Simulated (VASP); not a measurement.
# Te2Mo in VASP: single point with PBEsol

Aim: the single point of Te2Mo with PBEsol.

Program: VASP 6.6.1. These are calculated values, not measurements. Logs are shortened: lines on timing, memory, paths and dates and some standing lists are left out, and cuts for length are marked.

## (1) The cell of the first run

The cell holds a slab with vacuum, 3 atoms: a = 3.531 Å, b = 3.531 Å, c = 24.280 Å, α = 90.00°, β = 90.00°, γ = 120.00°.

## (2) Single point, PBEsol

Input file INCAR:

```
SYSTEM = Te2Mo
  PREC = Accurate
  ENCUT = 400
  EDIFF = 1E-6
  ISMEAR = 0
  SIGMA = 0.04
  LREAL = .False.
  LASPH = .True.
  NELM = 120
  ALGO = Normal
  ISIF = 2
  LWAVE = .False.
  LCHARG = .False.
  LDIPOL = .True.
  IDIPOL = 3
  DIPOL = 0.5 0.5 0.382
  GGA = PS
  NBANDS = 20
  GGA_COMPAT = .False.
  NELMDL = -8
```

Input file KPOINTS:

```
Automatic mesh
0
Gamma
  12 12 1
  0 0 0
```

Input file POSCAR:

```
Te2Mo
1.0
    3.5313596286      0.0000000000      0.0000000000
   -1.7656798143      3.0582471482      0.0000000000
    0.0000000000      0.0000000000     24.2800000000
Te Mo
2 1
Direct
    0.6666666667      0.3333333333      0.3083399058
    0.6666666667      0.3333333333      0.4564358549
    0.3333333333      0.6666666667      0.3823236090
```

Potentials or basis: VASP PAW PBE potentials, release 64 (Te, Mo_sv).

Launch:

```console
$ cat potpaw_PBE.64/Te/POTCAR potpaw_PBE.64/Mo_sv/POTCAR > POTCAR
$ mpirun -np 1 vasp_std > vasp.out
```

OUTCAR:

```text
SYSTEM = Te2Mo
   PREC = Accurate
   ENCUT = 400
   EDIFF = 1E-6
   ISMEAR = 0
   LREAL = .False.
   LASPH = .True.
   NELM = 120
   ISIF = 2
   GGA = PS
   NELMDL = -8

 ion  position               nearest neighbor table
   1  0.667  0.333  0.308-   3 2.72   3 2.72   3 2.72   2 3.60
   2  0.667  0.333  0.456-   3 2.72   3 2.72   3 2.72   1 3.60
   3  0.333  0.667  0.382-   1 2.72   1 2.72   1 2.72   2 2.72   2 2.72   2 2.72

  LATTYP: Found a hexagonal cell.
 ALAT       =     3.5313596286
 C/A-ratio  =     6.8755387595

  Lattice vectors:

 A1 = (   3.5313596286,   0.0000000000,   0.0000000000)
 A2 = (  -1.7656798143,   3.0582471482,   0.0000000000)
 A3 = (   0.0000000000,   0.0000000000,  24.2800000000)

Analysis of symmetry for initial positions (statically):
=====================================================================
 Subroutine PRICEL returns:
 Original cell was already a primitive cell.

 Routine SETGRP: Setting up the symmetry group for a
 hexagonal supercell.

 Subroutine GETGRP returns: Found  6 space group operations
 (whereof  6 operations were pure point group operations)
 out of a pool of 24 trial point group operations.

The static configuration has the point symmetry C_3v.

Analysis of symmetry for dynamics (positions and initial velocities):
=====================================================================
 Subroutine PRICEL returns:
 Original cell was already a primitive cell.

 Routine SETGRP: Setting up the symmetry group for a
 hexagonal supercell.

 Subroutine GETGRP returns: Found  6 space group operations
 (whereof  6 operations were pure point group operations)
 out of a pool of 24 trial point group operations.

The dynamic configuration has the point symmetry C_3v.

 Subroutine INISYM returns: Found  6 space group operations
 (whereof  6 operations are pure point group operations),
 and found     1 'primitive' translations

----------------------------------------------------------------------------------------

                                     Primitive cell

  volume of cell :     262.2184

  direct lattice vectors                    reciprocal lattice vectors
     3.531359629  0.000000000  0.000000000     0.283177049  0.163492346  0.000000000
    -1.765679814  3.058247148  0.000000000     0.000000000  0.326984691  0.000000000
     0.000000000  0.000000000 24.280000000     0.000000000  0.000000000  0.041186161

  length of vectors
     3.531359629  3.531359629 24.280000000     0.326984691  0.326984691  0.041186161

  position of ions in fractional coordinates (direct lattice)
     0.666666667  0.333333333  0.308339906
     0.666666667  0.333333333  0.456435855
     0.333333333  0.666666667  0.382323609

  ion indices of the primitive-cell ions
   primitive index   ion index
                 1           1
                 2           2
                 3           3

----------------------------------------------------------------------------------------

 KPOINTS: Automatic mesh

Automatic generation of k-mesh.
 Grid dimensions read from file:
 generate k-points for:   12   12    1

 Generating k-lattice:

  Cartesian coordinates                     Fractional coordinates (reciprocal lattice)
     0.023598087  0.013624362  0.000000000     0.083333333 -0.000000000  0.000000000
     0.000000000  0.027248724  0.000000000     0.000000000  0.083333333  0.000000000
     0.000000000  0.000000000  0.041186161     0.000000000  0.000000000  1.000000000

  Length of vectors
     0.027248724  0.027248724  0.041186161

  Shift w.r.t. Gamma in fractional coordinates (k-lattice)
     0.000000000  0.000000000  0.000000000

 Subroutine IBZKPT returns following result:
 ===========================================

 Found     19 irreducible k-points:

 Following reciprocal coordinates:
            Coordinates               Weight
  0.000000  0.000000  0.000000      1.000000
  0.083333  0.000000  0.000000      6.000000
  0.166667  0.000000  0.000000      6.000000
  0.250000  0.000000  0.000000      6.000000
  0.333333  0.000000  0.000000      6.000000
  0.416667  0.000000  0.000000      6.000000
[... 11 lines left out ...]
  0.333333  0.250000  0.000000     12.000000
  0.333333  0.333333  0.000000      2.000000
   k-points           NKPTS =     19   k-points in BZ     NKDIM =     19   number of bands    NBANDS=     20
   number of dos      NEDOS =    301   number of ions     NIONS =      3
   total plane-waves  NPLWV =  92160
   dimension x,y,z NGX =    24 NGY =   24 NGZ =  160
   dimension x,y,z NGXF=    48 NGYF=   48 NGZF=  320
   ions per type =               2   1
   NGX,Y,Z   is equivalent  to a cutoff of  11.30, 11.30, 10.96 a.u.
   NGXF,Y,Z  is equivalent  to a cutoff of  22.60, 22.60, 21.91 a.u.
 SYSTEM =  Te2Mo
   PREC   = accura    normal or accurate (medium, high low for compatibility)
   ISTART =      0    job   : 0-new  1-cont  2-samecut
   ICHARG =      2    charge: 1-file 2-atom 10-const
   ISPIN  =      1    spin polarized calculation?
   LNONCOLLINEAR =      F non collinear calculations
   LSORBIT =      F    spin-orbit coupling
   LASPH  =      T    aspherical Exc in radial PAW
   ENCUT  =  400.0 eV  29.40 Ry    5.42 a.u.   5.76  5.76 39.59*2*pi/ulx,y,z
   NELM   =    120;   NELMIN=  2; NELMDL= -8     # of ELM steps
   EDIFF  = 0.1E-05   stopping-criterion for ELM
   LREAL  =      F    real-space projection
   EDIFFG = 0.1E-04   stopping-criterion for IOM
   NSW    =      0    number of steps for IOM
   IBRION =     -1    ionic relax: 0-MD 1-quasi-New 2-CG
   NFREE  =      0    steps in history (QN), initial steepest desc. (CG)
   ISIF   =      2    stress and relaxation
   ISYM   =      2    0-nonsym 1-usesym 2-fastsym
   POTIM  = 0.5000    time-step for ionic-motion
   TEBEG  =    0.0;   TEEND  =   0.0 temperature during run
   PSTRESS=    0.0 pullay stress
   NELECT =      26.0000    total number of electrons
   NUPDOWN=      -1.0000    fix difference up-down
   EMIN   =  10.00;   EMAX   =-10.00  energy-range for DOS
   EFERMI =   0.00;   METHOD = LEGACY
   ISMEAR =     0;   SIGMA  =   0.04  broadening in eV -4-tet -1-fermi 0-gaus
   EFERMI_NEDOS =   21; number of points for ismear=-14 and -15
   IALGO  =     38    algorithm
   IMIX   =      4    mixing-type and parameters
     AMIX     =   0.40;   BMIX     =  1.00
     AMIX_MAG =   1.60;   BMIX_MAG =  1.00
  volume/ion in A,a.u.               =      87.41       589.85
  Fermi-wavevector in a.u.,A,eV,Ry     =   0.757725  1.431892  7.811744  0.574147
  Thomas-Fermi vector in A             =   1.856135
   LORBIT       =      0    0 simple, 1 ext, 2 COOP (PROOUT), +10 PAW based schemes
   GGA     = PS    functional components
   LHFCALC =     F    Hartree Fock is set to
   AEXX    =    0.0000 exact exchange contribution
   IVDW    =     0    specifies the selected vdW correction
   LEPSILON=     F    determine dielectric tensor
   LRPA    =     F    only Hartree local field effects (RPA)
 non-spin polarized calculation
 Gauss-broadening in eV      SIGMA  =   0.04
  energy-cutoff  :      400.00
  volume of cell :      262.22
 maximum number of plane-waves:      4781
 NGX is ok and might be reduce to    24
   NGX = 11   NGY = 11   NGZ = 79

 dipolmoment           0.000000      0.000000      0.000017 electrons x Angstroem

 number of electron      25.9999999 magnetization

 dipolmoment           0.000000      0.000000     -0.000254 electrons x Angstroem

 Free energy of the ion-electron system (eV)
  ---------------------------------------------------
  ext. energy  EPLUGINS =         0.00000000
  ---------------------------------------------------
  free energy    TOTEN  =       -19.60342613 eV

  energy without entropy =      -19.60342613  energy(sigma->0) =      -19.60342613

 E-fermi :  -0.9692     XC(G=0):  -3.4764

 val. band max:       -1.3056020068   @ k =   0.3333   0.3333   0.0000
 cond. band min:      -0.1935694931   @ k =   0.3333   0.3333   0.0000
 fundamental gap:      1.1120325137
 Fermi energy:        -0.9691725176

 k-point     1 :       0.0000    0.0000    0.0000
  band No.  band energies     occupation
      1     -61.8614      2.00000
      2     -36.0542      2.00000
      3     -35.9313      2.00000
      4     -35.9313      2.00000
      5     -13.9484      2.00000
      6     -12.9728      2.00000
[... 12 lines left out ...]
     19       3.3261      0.00000
     20       3.8318      0.00000

 k-point     2 :       0.0833    0.0000    0.0000
  band No.  band energies     occupation
      1     -61.8607      2.00000
      2     -36.0522      2.00000
      3     -35.9400      2.00000
      4     -35.9334      2.00000
      5     -13.8518      2.00000
      6     -12.9062      2.00000
[... 12 lines left out ...]
     19       3.4429      0.00000
     20       3.9594      0.00000

 k-point     3 :       0.1667    0.0000    0.0000
  band No.  band energies     occupation
      1     -61.8590      2.00000
      2     -36.0471      2.00000
      3     -35.9633      2.00000
      4     -35.9388      2.00000
      5     -13.5712      2.00000
      6     -12.7132      2.00000
[... 12 lines left out ...]
     19       3.7802      0.00000
     20       4.2882      0.00000

 k-point     4 :       0.2500    0.0000    0.0000
  band No.  band energies     occupation
      1     -61.8567      2.00000
      2     -36.0400      2.00000
      3     -35.9948      2.00000
      4     -35.9462      2.00000
      5     -13.1375      2.00000
      6     -12.4170      2.00000
[... 314 lines left out ...]
 k-point    18 :       0.3333    0.2500    0.0000
  band No.  band energies     occupation
      1     -61.8511      2.00000
      2     -36.0361      2.00000
      3     -36.0232      2.00000
      4     -35.9966      2.00000
      5     -11.7320      2.00000
      6     -11.4763      2.00000
[... 12 lines left out ...]
     19       4.6552      0.00000
     20       5.8552      0.00000

 k-point    19 :       0.3333    0.3333    0.0000
  band No.  band energies     occupation
      1     -61.8508      2.00000
      2     -36.0273      2.00000
      3     -36.0223      2.00000
      4     -36.0105      2.00000
      5     -11.6345      2.00000
      6     -11.4085      2.00000
[... 12 lines left out ...]
     19       3.8460      0.00000
     20       6.0639      0.00000

------------------------ aborting loop because EDIFF is reached ----------------------------------------

 vacuum level on the upper side and lower side of the slab       (xc-potential included)        -0.011        -0.006

  FORCE on cell =-STRESS in cart. coord.  units (eV):
  Direction    XX          YY          ZZ          XY          YZ          ZX
  --------------------------------------------------------------------------------------
  -------------------------------------------------------------------------------------
  Total       -1.0499405     -1.0499405     -0.4849263      0.0000000      0.0000000      0.0000000
  in kB       -6.4152274     -6.4152274     -2.9629419      0.0000000      0.0000000      0.0000000
  external PRESSURE =      -5.2644656 kB  Pullay stress =       0.0000000 kB

 VOLUME and BASIS-vectors are now :
 -----------------------------------------------------------------------------
  energy-cutoff  :      400.00
  volume of cell :      262.22
      direct lattice vectors                 reciprocal lattice vectors
     3.531359629  0.000000000  0.000000000     0.283177049  0.163492346  0.000000000
    -1.765679814  3.058247148  0.000000000     0.000000000  0.326984691  0.000000000
     0.000000000  0.000000000 24.280000000     0.000000000  0.000000000  0.041186161

 POSITION                                       TOTAL-FORCE (eV/Angst)
 -----------------------------------------------------------------------------------
      1.76568      1.01942      7.48649         0.000000      0.000000      0.089892
      1.76568      1.01942     11.08226         0.000000     -0.000000     -0.123335
     -0.00000      2.03883      9.28282        -0.000000      0.000000      0.033443
 -----------------------------------------------------------------------------------
    total drift:                                0.000000     -0.000000     -0.000508

  FREE ENERGIE OF THE ION-ELECTRON SYSTEM (eV)
  ---------------------------------------------------
  free  energy   TOTEN  =       -19.6034261317 eV

  energy  without entropy=      -19.6034261317  energy(sigma->0) =      -19.60342613

 vacuum level on the upper side and lower side of the slab         3.652         3.656
```

Run time: 1.8 min. Hardware: 1 thread of Intel Xeon 8481C, shared host; peak memory 0.3 GiB.

What came out:

| Property | Result |
| --- | --- |
| Free energy | -19.6034 eV |
| Largest force | 0.123 eV/Å |
| Band gap on the k mesh | 1.11 eV |

Forces on the atoms (eV/Å):
```
Te   0.000  0.000  0.090
Te   0.000  0.000 -0.123
Mo   0.000  0.000  0.033
```

Caveat: the PAW data sets were made with another functional, which shifts forces and pressure a little; spin-orbit coupling is left out, which moves the levels of the heavy elements.
